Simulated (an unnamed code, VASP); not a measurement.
# One calculation of Hf2H5, two programs

```
Hf H
1.0
     3.80616    0.00000    0.00000
     0.00000    3.80616    0.00000
     0.00000    0.00000    6.31162
Hf H
2 5
Direct
  0.50000 0.00000 0.34986
  0.00000 0.50000 0.34986
  0.00000 0.00000 0.39003
  0.15925 0.15925 0.87513
  0.84075 0.84075 0.87513
  0.84075 0.15925 0.87513
  0.15925 0.84075 0.87513
```

Alike in both runs: task relaxation of cell and atoms; functional PBE; k mesh 4 × 4 × 3; occupations gaussian, width 0.2 eV; no spin polarisation.

|  | VASP | unnamed code |
| --- | --- | --- |
| version | VASP 6.6.1 | unnamed code |
| potentials or method | VASP PAW PBE potentials, release 64 (Hf_pv, H), cutoff 600 eV | scalar-relativistic, plane waves, PAW |
| valence electrons in the cell | 25 | 57 |

```csv
,VASP,unnamed code,unnamed code less VASP
"gap on the k mesh at the Fermi level, each at its own relaxed structure (eV)",none,none,-
relaxed volume (Å³/atom),8.32,8.31,-0.007
relaxed length of the cell vector where the two differ most in proportion (Å),3.024,3.048,+0.0237
```

A gap of «none» marks a metal or a gap that the smearing closes. VASP's potentials hold 25 valence electrons a cell and the unnamed code's 57, so a difference there can come from the potentials and not from the codes.

The k mesh is coarse, so the values compare programs but aren't converged. Spin-orbit coupling is off throughout. Noted on VASP's run: the volume moved by over 15 %.

How long it took:

|  | VASP | unnamed code |
| --- | --- | --- |
| wall time | not given | 76 s |
| run on | 1 core | 1 thread |
| processor | AMD EPYC 9R45 (Zen 5) | Intel Xeon at 2.7 GHz |
| launch command | `mpirun -np 1 vasp_std > vasp.out` | `dft run input.yaml --threads 1 --pin off --max-ram 2560MiB --backend cpu --events-out ev --progress --plain --runs-dir out` |

Each time is that of a single run on a shared host, so it is rough. The unnamed code's time covers its whole relaxation, of 16 steps. The unnamed code was a development build.
